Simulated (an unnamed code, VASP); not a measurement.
# Te in VASP and in the unnamed code

```xyz
1
Lattice="-1.9330 1.9330 1.9330 1.9330 -1.9330 1.9330 1.9330 1.9330 -1.9330" Properties=species:S:1:pos:R:3 pbc="T T T"
Te    0.0000    0.0000    0.0000
```

Alike in both runs: functional PBE; k mesh 15 × 15 × 15; occupations fermi-dirac, width 0.05 eV; non-collinear spin, spin-orbit coupling.

The unnamed code relaxed the structure, and its values are those at the end. VASP's run is a single point on that final structure, the one shown.

```csv
,VASP,unnamed code
version,VASP 6.6.1,unnamed code
potentials or method,"VASP PAW PBE potentials, release 64 (Te)","PAW with the unnamed code's default frozen-core files, fully relativistic files with spin-orbit coupling"
plane-wave cutoff (eV),520,420
valence electrons in the cell,6,16
```

```tsv
	VASP	unnamed code	unnamed code less VASP
pressure (GPa)	-0.1	0.0	+0.11
```

VASP's potentials hold 6 valence electrons a cell and the unnamed code's 16, so a difference there can come from the potentials and not from the codes.

Time and hardware:

- unnamed code: 16 s of wall time on 2 threads of an Arm Neoverse V1, started by `dft run input.yaml --threads 2 --pin off --max-ram 5120MiB --backend cpu --events-out ev --progress --plain --runs-dir out`.

Each time is that of a single run on a shared host, so it is rough. The unnamed code's time covers its whole relaxation, of 3 steps. The unnamed code was a development build. These times show the scale of the cost.
